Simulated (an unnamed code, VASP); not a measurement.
**NiO: VASP beside the unnamed code**

File INCAR:

```
SYSTEM = NiO
PREC = Accurate ; ENCUT = 700
EDIFF = 1E-6 ; ISMEAR = 0
SIGMA = 0.05 ; LREAL = .FALSE.
LASPH = .TRUE. ; NELM = 200
ALGO = Normal ; ISIF = 2
LWAVE = .FALSE. ; LCHARG = .FALSE.
ISPIN = 2 ; MAGMOM = 1.91 0.21
LORBIT = 11 ; LMAXMIX = 4
LDAU = .TRUE. ; LDAUTYPE = 2
LDAUL = 2 -1 ; LDAUU = 6.2 0
LDAUJ = 0 0 ; LDAUPRINT = 1
GGA = PE ; NBANDS = 23
GGA_COMPAT = .FALSE.
```

File KPOINTS:

```
Automatic mesh
0
G
  12 12 12
  0 0 0
```

File POSCAR:

```
NiO
1.0
    0.0000000000      1.9203421025      2.1337134472
    1.9203421025      0.0000000000      2.1337134472
    1.9203421025      1.9203421025      0.0000000000
Ni O
1 1
Direct
    0.0000000000      0.0000000000      0.0000000000
    0.5000000000      0.5000000000      0.5000000000
```

Input for the unnamed code:

```yaml
crystal:
  lattice:
    - [0.0, 1.9203421025, 2.1337134472]
    - [1.9203421025, 0.0, 2.1337134472]
    - [1.9203421025, 1.9203421025, 0.0]
  atoms:
    - { symbol: Ni, position: [0.0, 0.0, 0.0], spin: 1.91 }
    - { symbol: O, position: [0.5, 0.5, 0.5], spin: 0.21 }
basis:
  ecutwfc: 420
kpoints:
  mp_grid: { grid: [12, 12, 12] }
hamiltonian:
  xc: pbe
  hubbard: { sites: [{ species: Ni, l: d, u_eff: 6.2 }] }
scf:
  occupations: { method: gaussian, width: 0.05 }
output:
  forces: true
  stress: true
  eigenvalues: true
  populations: true
magnetization:
  spin_polarized: true
```

Change from the starting cell: strain -0.1000 x Voigt [1, 1, 0, 0, 0, 0], atoms carried along.

Alike in both runs: task single point; functional PBE; k mesh 12 × 12 × 12; occupations gaussian, width 0.05 eV; collinear spin; Hubbard terms Ni d U = 6.2 eV.

```csv
,VASP,unnamed code
version,VASP 6.6.1,unnamed code
potentials or method,"VASP PAW PBE potentials, release 64 (Ni_sv_GW, O)","scalar-relativistic, plane waves, PAW"
plane-wave cutoff (eV),700,420
valence electrons in the cell,24,24
```

The unnamed code gave:

```
gap on the k mesh at the Fermi level (eV)                     : 0.66
least direct gap on the mesh (eV)                             : 1.86
pressure (GPa)                                                : 68.3
traceless stress, the component that is largest in VASP (GPa) : -39.12
net moment per atom (μB)                                      : 1.00
size of the moment on the site where the two differ most (μB) : 1.66
```

Problem. What did VASP give for the same quantities?

Solution. gap on the k mesh at the Fermi level (eV): 0.96; least direct gap on the mesh (eV): 2.26; pressure (GPa): 63.5; traceless stress, the component that is largest in VASP (GPa): -38.15; net moment per atom (μB): 1.00; size of the moment on the site where the two differ most (μB): 1.76.

Site moments also hang on the region over which each program counts them. The programs project onto different local orbitals, so the same U acts differently, and such runs can settle in different states. Both programs put the cell under a high pressure, so it lies far from rest at this level.

Noted on VASP's run: the cell as given lies far from equilibrium.

Run times:

- unnamed code: 26 s of wall time on 1 thread of an Arm Neoverse V2, started by `dft run input.yaml --threads 1 --pin off --max-ram 2560MiB --backend cpu --events-out ev --progress --plain --runs-dir out`.

Each run was timed once on a shared host, so it is rough. A time includes anything else that the run computed. The unnamed code was a development build. These times show the scale of the cost.
